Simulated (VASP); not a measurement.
# BiO (R3m) in VASP: notebook

Aim: see how the results for BiO move with the level of theory and the settings. Levels: revPBE, RPBE, BLYP. Tasks: single point.

Program: VASP 6.6.1. These are calculated values, not measurements. Logs are shortened: lines on timing, memory, paths and dates and some standing lists are left out, and cuts for length are marked.

**1. The cell of the first run**

Symmetry: R3m, No. 160, trigonal system. The conventional cell has a = 4.012 Å, b = 4.012 Å, c = 9.560 Å, α = 90.00°, β = 90.00°, γ = 120.00°. Bi (site symmetry 3m) has 4 O at 2.43 to 2.45 Å within 3.2 Å. O (site symmetry 3m) has 4 Bi at 2.43 to 2.45 Å within 3.2 Å.

**2. Single point, revPBE**

INCAR reads:

```
SYSTEM = BiO
ALGO = Normal
EDIFF = 1E-6
ENCUT = 600
GGA = RE
GGA_COMPAT = .False.
ISIF = 2
ISMEAR = -1
LASPH = .True.
LCHARG = .False.
LREAL = .False.
LWAVE = .False.
NBANDS = 18
NELM = 120
PREC = Accurate
SIGMA = 0.05
```

KPOINTS reads:

```
k-points
0
Gamma
  8 8 8
  0 0 0
```

POSCAR reads:

```
BiO
1.0
    2.0061572929      1.1582554531      3.1865879746
   -2.0061572929      1.1582554531      3.1865879746
    0.0000000000     -2.3165109062      3.1865879746
Bi O
1 1
Direct
    0.0093907231      0.0093907231      0.0093907231
    0.2656092769      0.2656092769      0.2656092769
```

Potentials or basis: VASP PAW PBE potentials, release 64 (Bi_d, O).

The run is started by

```sh
$ cat potpaw_PBE.64/Bi_d/POTCAR potpaw_PBE.64/O/POTCAR > POTCAR
$ mpirun -np 1 vasp_std > vasp.out
```

OUTCAR:

```text
SYSTEM = BiO
   EDIFF = 1E-6
   ENCUT = 600
   GGA = RE
   ISIF = 2
   ISMEAR = -1
   LASPH = .True.
   LREAL = .False.
   NELM = 120
   PREC = Accurate

 ion  position               nearest neighbor table
   1  0.009  0.009  0.009-   2 2.43   2 2.43   2 2.43   2 2.45
   2  0.266  0.266  0.266-   1 2.43   1 2.43   1 2.43   1 2.45

  LATTYP: Found a trigonal (rhomboedric) cell.
 ALAT       =     3.9396149175
 COS(alpha) =     0.4813762382

  Lattice vectors:

 A1 = (   2.0061572929,   1.1582554531,   3.1865879746)
 A2 = (  -2.0061572929,   1.1582554531,   3.1865879746)
 A3 = (   0.0000000000,  -2.3165109062,   3.1865879746)

Analysis of symmetry for initial positions (statically):
=====================================================================
 Subroutine PRICEL returns:
 Original cell was already a primitive cell.

 Routine SETGRP: Setting up the symmetry group for a
 trigonal (rhombohedral) supercell.

 Subroutine GETGRP returns: Found  6 space group operations
 (whereof  6 operations were pure point group operations)
 out of a pool of 12 trial point group operations.

The static configuration has the point symmetry C_3v.

Analysis of symmetry for dynamics (positions and initial velocities):
=====================================================================
 Subroutine PRICEL returns:
 Original cell was already a primitive cell.

 Routine SETGRP: Setting up the symmetry group for a
 trigonal (rhombohedral) supercell.

 Subroutine GETGRP returns: Found  6 space group operations
 (whereof  6 operations were pure point group operations)
 out of a pool of 12 trial point group operations.

The dynamic configuration has the point symmetry C_3v.

 Subroutine INISYM returns: Found  6 space group operations
 (whereof  6 operations are pure point group operations),
 and found     1 'primitive' translations

----------------------------------------------------------------------------------------

                                     Primitive cell

  volume of cell :      44.4269

  direct lattice vectors                    reciprocal lattice vectors
     2.006157293  1.158255453  3.186587975     0.249232701  0.143894567  0.104605094
    -2.006157293  1.158255453  3.186587975    -0.249232701  0.143894567  0.104605094
     0.000000000 -2.316510906  3.186587975     0.000000000 -0.287789134  0.104605094

[... 72 lines left out ...]
   NGXF,Y,Z  is equivalent  to a cutoff of  27.01, 27.01, 27.01 a.u.
 SYSTEM =  BiO
   PREC   = accura    normal or accurate (medium, high low for compatibility)
   ISTART =      0    job   : 0-new  1-cont  2-samecut
   ICHARG =      2    charge: 1-file 2-atom 10-const
   ISPIN  =      1    spin polarized calculation?
   LNONCOLLINEAR =      F non collinear calculations
   LSORBIT =      F    spin-orbit coupling
   LASPH  =      T    aspherical Exc in radial PAW
   ENCUT  =  600.0 eV  44.10 Ry    6.64 a.u.   7.87  7.87  7.87*2*pi/ulx,y,z
   NELM   =    120;   NELMIN=  2; NELMDL= -5     # of ELM steps
   EDIFF  = 0.1E-05   stopping-criterion for ELM
   LREAL  =      F    real-space projection
   EDIFFG = 0.1E-04   stopping-criterion for IOM
   NSW    =      0    number of steps for IOM
   IBRION =     -1    ionic relax: 0-MD 1-quasi-New 2-CG
   NFREE  =      0    steps in history (QN), initial steepest desc. (CG)
   ISIF   =      2    stress and relaxation
   ISYM   =      2    0-nonsym 1-usesym 2-fastsym
   POTIM  = 0.5000    time-step for ionic-motion
   TEBEG  =    0.0;   TEEND  =   0.0 temperature during run
   PSTRESS=    0.0 pullay stress
   NELECT =      21.0000    total number of electrons
   NUPDOWN=      -1.0000    fix difference up-down
   EMIN   =  10.00;   EMAX   =-10.00  energy-range for DOS
   EFERMI =   0.00;   METHOD = LEGACY
   ISMEAR =    -1;   SIGMA  =   0.05  broadening in eV -4-tet -1-fermi 0-gaus
   EFERMI_NEDOS =   21; number of points for ismear=-14 and -15
   IALGO  =     38    algorithm
   IMIX   =      4    mixing-type and parameters
     AMIX     =   0.40;   BMIX     =  1.00
     AMIX_MAG =   1.60;   BMIX_MAG =  1.00
  volume/ion in A,a.u.               =      22.21       149.90
  Fermi-wavevector in a.u.,A,eV,Ry     =   1.275261  2.409894 22.127029  1.626291
  Thomas-Fermi vector in A             =   2.407983
   LORBIT       =      0    0 simple, 1 ext, 2 COOP (PROOUT), +10 PAW based schemes
   GGA     = RE    functional components
   LHFCALC =     F    Hartree Fock is set to
   AEXX    =    0.0000 exact exchange contribution
   IVDW    =     0    specifies the selected vdW correction
   LEPSILON=     F    determine dielectric tensor
   LRPA    =     F    only Hartree local field effects (RPA)
 non-spin polarized calculation
  energy-cutoff  :      600.00
  volume of cell :       44.43
 maximum number of plane-waves:      1494
   NGX = 15   NGY = 15   NGZ = 15

 number of electron      20.9999999 magnetization

 Free energy of the ion-electron system (eV)
  ---------------------------------------------------
  ext. energy  EPLUGINS =         0.00000000
  ---------------------------------------------------
  free energy    TOTEN  =        -9.24930741 eV

  energy without entropy =       -9.23801378  energy(sigma->0) =       -9.24366060

 E-fermi :   6.5227     XC(G=0):  -9.5180

 val. band max:        6.4846209996   @ k =   0.3750   0.1250   0.0000
 cond. band min:       6.5493286610   @ k =   0.3750   0.3750   0.2500
 fundamental gap:      0.0647076614
 Fermi energy:         6.5227432257

 k-point     1 :       0.0000    0.0000    0.0000
  band No.  band energies     occupation
      1     -17.4486      2.00000
      2     -17.4486      2.00000
      3     -17.4373      2.00000
      4     -17.4221      2.00000
      5     -17.4221      2.00000
      6     -13.0618      2.00000
[... 481 lines left out ...]
      5     -17.4026      2.00000
      6     -12.6265      2.00000
[... 10 lines left out ...]
     17      18.0444      0.00000
     18      20.0424      0.00000

 [... further k-points ...]
[... 5 lines left out ...]
  --------------------------------------------------------------------------------------
  -------------------------------------------------------------------------------------
  Total       -0.0318351     -0.0318351     -0.0286538      0.0000000      0.0000000      0.0000000
  in kB       -1.1480735     -1.1480735     -1.0333460      0.0000000      0.0000000      0.0000000
  external PRESSURE =      -1.1098310 kB  Pullay stress =       0.0000000 kB

 VOLUME and BASIS-vectors are now :
 -----------------------------------------------------------------------------
  energy-cutoff  :      600.00
  volume of cell :       44.43
      direct lattice vectors                 reciprocal lattice vectors
     2.006157293  1.158255453  3.186587975     0.249232701  0.143894567  0.104605094
    -2.006157293  1.158255453  3.186587975    -0.249232701  0.143894567  0.104605094
     0.000000000 -2.316510906  3.186587975     0.000000000 -0.287789134  0.104605094

 POSITION                                       TOTAL-FORCE (eV/Angst)
 -----------------------------------------------------------------------------------
      0.00000      0.00000      0.08977         0.000000      0.000000      0.000108
      0.00000      0.00000      2.53916         0.000000      0.000000     -0.000108
 -----------------------------------------------------------------------------------
    total drift:                                0.000000      0.000000     -0.000011

  FREE ENERGIE OF THE ION-ELECTRON SYSTEM (eV)
  ---------------------------------------------------
  free  energy   TOTEN  =        -9.2493074139 eV

  energy  without entropy=       -9.2380137789  energy(sigma->0) =       -9.24366060
```

stdout:

```text
POSCAR found type information on POSCAR BiO
 POSCAR found :  2 types and       2 ions
 scaLAPACK will be used
 -----------------------------------------------------------------------------
|                                                                             |
|                                                                             |
|     You enforced a specific xc type in the INCAR file but a different       |
|     I HOPE YOU KNOW WHAT YOU ARE DOING!                                     |
|                                                                             |
 -----------------------------------------------------------------------------

 LDA part: xc-table for (Slater+PW92), standard interpolation
 POSCAR, INCAR and KPOINTS ok, starting setup
 FFT: planning ... GRIDC
 FFT: planning ... GRID_SOFT
 FFT: planning ... GRID
 WAVECAR not read
 entering main loop
```

It took 68 s on 1 thread of Intel Xeon 8259CL, shared host; peak memory 0.21 GiB.

What came out:

```yaml
Free_energy: -9.2493 eV
Pressure: -0.1 GPa
```

Caveat: the PAW data sets were made with another functional, which shifts forces and pressure a little; spin-orbit coupling is left out, which moves the levels of the heavy elements; an odd number of electrons without spin polarisation forces a metal; a magnetic or distorted state may lie lower.

**3. Single point, RPBE**

This run uses another cell than the first one, of 22.38 Å³/atom, 1.008 times its volume.

INCAR reads:

```
ALGO = Normal
EDIFF = 1E-6
ENCUT = 600
GGA = RP
GGA_COMPAT = False
ISIF = 2
ISMEAR = -1
LASPH = True
LCHARG = False
LREAL = False
LWAVE = False
NBANDS = 18
NELM = 120
PREC = Accurate
SIGMA = 0.05
```

KPOINTS reads:

```
k-points
0
Gamma
  8 8 8
```

POSCAR reads:

```
BiO
1.0
    2.0109201672      1.1610052999      3.1959202266
   -2.0109201672      1.1610052999      3.1959202266
    0.0000000000     -2.3220105997      3.1959202266
Bi O
1 1
Direct
    0.0094414395      0.0094414395      0.0094414395
    0.2655585605      0.2655585605      0.2655585605
```

Potentials or basis: VASP PAW PBE potentials, release 64 (Bi_d, O).

The run is started by

```sh
$ cat potpaw_PBE.64/Bi_d/POTCAR potpaw_PBE.64/O/POTCAR > POTCAR
$ mpirun -np 1 vasp_std > vasp.out
```

Wall time 77 s (1 thread of Intel Xeon 8259CL, shared host); peak memory 0.21 GiB.

The run converged. Its results:

```
Free energy : -9.1693 eV
Pressure    : -0.1 GPa
```

Levels at points of the mesh, in eV from the Fermi level:
```csv
k point,band 7,band 8,band 9,band 10,band 11,band 12,band 13,band 14
"(0.00, 0.00, 0.00)",-10.44,-4.24,-4.24,-4.09,2.02,2.02,2.18,5.19
"(0.50, 0.00, 0.00)",-11.40,-4.73,-4.65,-4.56,0.20,2.38,2.57,6.49
"(0.50, 0.50, 0.00)",-11.48,-5.53,-5.37,-2.69,-2.02,3.05,3.07,4.60
"(0.50, 0.50, 0.50)",-11.18,-4.93,-4.74,-4.74,0.31,2.28,2.28,6.34
```

Caveat: the PAW data sets were made with another functional, which shifts forces and pressure a little; spin-orbit coupling is left out, which moves the levels of the heavy elements; an odd number of electrons without spin polarisation forces a metal; a magnetic or distorted state may lie lower.

**4. Single point, BLYP**

This run uses another cell than the first one, of 22.84 Å³/atom, 1.028 times its volume.

INCAR reads:

```
PREC = Accurate
ENCUT = 600
EDIFF = 1E-6
ISMEAR = -1
SIGMA = 0.05
LREAL = False
LASPH = True
NELM = 120
ALGO = Normal
ISIF = 2
LWAVE = False
LCHARG = True
GGA = B5
ALDAX = 1.0
AGGAX = 1.0
AGGAC = 1.0
ALDAC = 0.0
LELF = True
LVHAR = True
NBANDS = 18
GGA_COMPAT = False
```

KPOINTS reads:

```
Automatic mesh
0
Gamma
  8 8 8
```

POSCAR reads:

```
BiO
1.0
    2.0204170386      1.1664883211      3.2305676907
   -2.0204170386      1.1664883211      3.2305676907
    0.0000000000     -2.3329766422      3.2305676907
Bi O
1 1
Direct
    0.0095482431      0.0095482431      0.0095482431
    0.2654517569      0.2654517569      0.2654517569
```

Potentials or basis: VASP PAW PBE potentials, release 64 (Bi_d, O).

The run is started by

```sh
$ cat potpaw_PBE.64/Bi_d/POTCAR potpaw_PBE.64/O/POTCAR > POTCAR
$ mpirun -np 1 vasp_std > vasp.out
```

OUTCAR:

```text
PREC = Accurate
   ENCUT = 600
   EDIFF = 1E-6
   ISMEAR = -1
   LREAL = False
   LASPH = True
   NELM = 120
   ISIF = 2
   GGA = B5

 ion  position               nearest neighbor table
   1  0.010  0.010  0.010-   2 2.45   2 2.45   2 2.45   2 2.48
   2  0.265  0.265  0.265-   1 2.45   1 2.45   1 2.45   1 2.48

  LATTYP: Found a trigonal (rhomboedric) cell.
 ALAT       =     3.9848899128
 COS(alpha) =     0.4858623782

  Lattice vectors:

 A1 = (   2.0204170386,   1.1664883211,   3.2305676907)
 A2 = (  -2.0204170386,   1.1664883211,   3.2305676907)
 A3 = (   0.0000000000,  -2.3329766422,   3.2305676907)

Analysis of symmetry for initial positions (statically):
=====================================================================
 Subroutine PRICEL returns:
 Original cell was already a primitive cell.

 Routine SETGRP: Setting up the symmetry group for a
 trigonal (rhombohedral) supercell.

 Subroutine GETGRP returns: Found  6 space group operations
 (whereof  6 operations were pure point group operations)
 out of a pool of 12 trial point group operations.

[... 152 lines left out ...]

 Free energy of the ion-electron system (eV)
  ---------------------------------------------------
  ext. energy  EPLUGINS =         0.00000000
  ---------------------------------------------------
  free energy    TOTEN  =        -9.11605698 eV

  energy without entropy =       -9.10441800  energy(sigma->0) =       -9.11023749

 E-fermi :   6.5378     XC(G=0):  -8.9689

 val. band max:        6.5088277789   @ k =   0.3750   0.1250   0.0000
 cond. band min:       6.5482660855   @ k =   0.3750   0.3750   0.2500
 fundamental gap:      0.0394383066
 Fermi energy:         6.5378082367

 k-point     1 :       0.0000    0.0000    0.0000
  band No.  band energies     occupation
      1     -17.3141      2.00000
      2     -17.3141      2.00000
      3     -17.3043      2.00000
      4     -17.2866      2.00000
      5     -17.2866      2.00000
      6     -12.7519      2.00000
[... 481 lines left out ...]
      5     -17.2706      2.00000
      6     -12.3407      2.00000
[... 10 lines left out ...]
     17      17.9722      0.00000
     18      19.9109      0.00000

 [... further k-points ...]
[... 5 lines left out ...]
  --------------------------------------------------------------------------------------
  -------------------------------------------------------------------------------------
  Total        0.0428170      0.0428170      0.0437872      0.0000000      0.0000000      0.0000000
  in kB        1.5016734      1.5016734      1.5356982      0.0000000      0.0000000      0.0000000
  external PRESSURE =       1.5130150 kB  Pullay stress =       0.0000000 kB

 VOLUME and BASIS-vectors are now :
 -----------------------------------------------------------------------------
  energy-cutoff  :      600.00
  volume of cell :       45.68
      direct lattice vectors                 reciprocal lattice vectors
     2.020417039  1.166488321  3.230567691     0.247473660  0.142878984  0.103181040
    -2.020417039  1.166488321  3.230567691    -0.247473660  0.142878984  0.103181040
     0.000000000 -2.332976642  3.230567691     0.000000000 -0.285757969  0.103181040

 POSITION                                       TOTAL-FORCE (eV/Angst)
 -----------------------------------------------------------------------------------
      0.00000      0.00000      0.09254         0.000000      0.000000      0.002272
      0.00000      0.00000      2.57268         0.000000      0.000000     -0.002272
 -----------------------------------------------------------------------------------
    total drift:                                0.000000      0.000000      0.000096

  FREE ENERGIE OF THE ION-ELECTRON SYSTEM (eV)
  ---------------------------------------------------
  free  energy   TOTEN  =        -9.1160569843 eV

  energy  without entropy=       -9.1044179991  energy(sigma->0) =       -9.11023749
```

stdout:

```text
POSCAR found type information on POSCAR BiO
 POSCAR found :  2 types and       2 ions
 scaLAPACK will be used
 -----------------------------------------------------------------------------
|                                                                             |
|                                                                             |
|     You enforced a specific xc type in the INCAR file but a different       |
|     I HOPE YOU KNOW WHAT YOU ARE DOING!                                     |
|                                                                             |
 -----------------------------------------------------------------------------

 LDA part: xc-table for (Slater(with rela. corr.)+VWN5), standard interpolation
 POSCAR, INCAR and KPOINTS ok, starting setup
 FFT: planning ... GRIDC
 FFT: planning ... GRID_SOFT
 FFT: planning ... GRID
 WAVECAR not read
 entering main loop
```

Wall time 98 s (1 thread of Intel Xeon 8259CL, shared host); peak memory 0.21 GiB.

What came out:

* Free energy: -9.1161 eV
* Pressure: 0.2 GPa

Forces on the atoms (eV/Å):
```
Bi   0.000  0.000  0.002
O    0.000  0.000 -0.002
```

Levels at points of the mesh, in eV from the Fermi level:
```
           k point  band 8  band 9  band 10  band 11  band 12  band 13
(0.00, 0.00, 0.00)   -4.19   -4.19    -4.04     1.86     1.86     1.94
(0.50, 0.00, 0.00)   -4.68   -4.61    -4.51     0.20     2.18     2.41
(0.50, 0.50, 0.00)   -5.45   -5.30    -2.72    -1.95     2.87     2.88
(0.50, 0.50, 0.50)   -4.87   -4.67    -4.67     0.27     2.14     2.14
```

Caveat: the PAW data sets were made with another functional, which shifts forces and pressure a little; spin-orbit coupling is left out, which moves the levels of the heavy elements; an odd number of electrons without spin polarisation forces a metal; a magnetic or distorted state may lie lower.

**5. The runs side by side**

```tsv
level	cell	gap on the mesh (eV)	pressure (GPa)
revPBE	a = 3.940 Å, angles 61.2°, 2 atoms	none	-0.1
RPBE	a = 3.950 Å, angles 61.2°, 2 atoms	none	-0.1
BLYP	a = 3.985 Å, angles 60.9°, 2 atoms	none	0.2
```

Alike in all rows: task single point; potentials or basis VASP PAW PBE potentials, release 64 (Bi_d, O); no spin polarisation; k mesh 8 × 8 × 8; cutoff (eV) 600; smearing fermi-dirac 0.05 eV.

Caveats: the PAW data sets were made with another functional, which shifts forces and pressure a little; spin-orbit coupling is left out, which moves the levels of the heavy elements; an odd number of electrons without spin polarisation forces a metal; a magnetic or distorted state may lie lower.

Absolute energies hang on the potentials; compare differences alone.
